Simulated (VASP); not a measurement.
Input of a VASP 6.6.1 run:

INCAR

```
SYSTEM = PbS
PREC = Accurate
ENCUT = 600
EDIFF = 1E-7
ISMEAR = 0
SIGMA = 0.02
LREAL = .FALSE.
LASPH = .TRUE.
NELM = 100
ALGO = Normal
ISIF = 4
LWAVE = .FALSE.
LCHARG = .FALSE.
GGA = PE
IBRION = 2
NSW = 50
EDIFFG = -0.01
```

The input KPOINTS:

```
Automatic mesh
0
G
  8 8 6
  0 0 0
```

File POSCAR:

```
PbS
1.0
    4.3313697310      0.0000000000      0.0000000000
    0.0000000000      4.3313697310      0.0000000000
    0.0000000000      0.0000000000      6.1269551714
Pb S
2 2
Direct
    0.5000000000      0.0000000000      0.7488913845
    0.0000000000      0.5000000000      0.2511086155
    0.5000000000      0.0000000000      0.2514106328
    0.0000000000      0.5000000000      0.7485893672
```

Potentials or basis: VASP PAW PBE potentials, release 64 (Pb_d, S).

The run is started by

```console
$ cat potpaw_PBE.64/Pb_d/POTCAR potpaw_PBE.64/S/POTCAR > POTCAR
$ mpirun -np 1 vasp_std > vasp.out
```

Question: Estimate the band gap on the k mesh.

Answer: 0.67 eV.

Final structure:
```
CELL_PARAMETERS angstrom
4.33137 0.00000 0.00000
0.00000 4.33137 0.00000
0.00000 0.00000 6.12696
ATOMIC_POSITIONS crystal
Pb 0.50000 0.00000 0.74889
Pb 0.00000 0.50000 0.25111
S 0.50000 0.00000 0.25141
S 0.00000 0.50000 0.74859
```

Caveat: the relaxation stopped at its first step, so nothing moved; spin-orbit coupling is left out, which moves the levels of the heavy elements. A k mesh can miss the band edges.

The PBE cell relaxation behind this (4 atoms in its input) took 2 min of wall time on one MPI rank of Intel Xeon Platinum 8488C (Sapphire Rapids). The host was shared with other jobs.
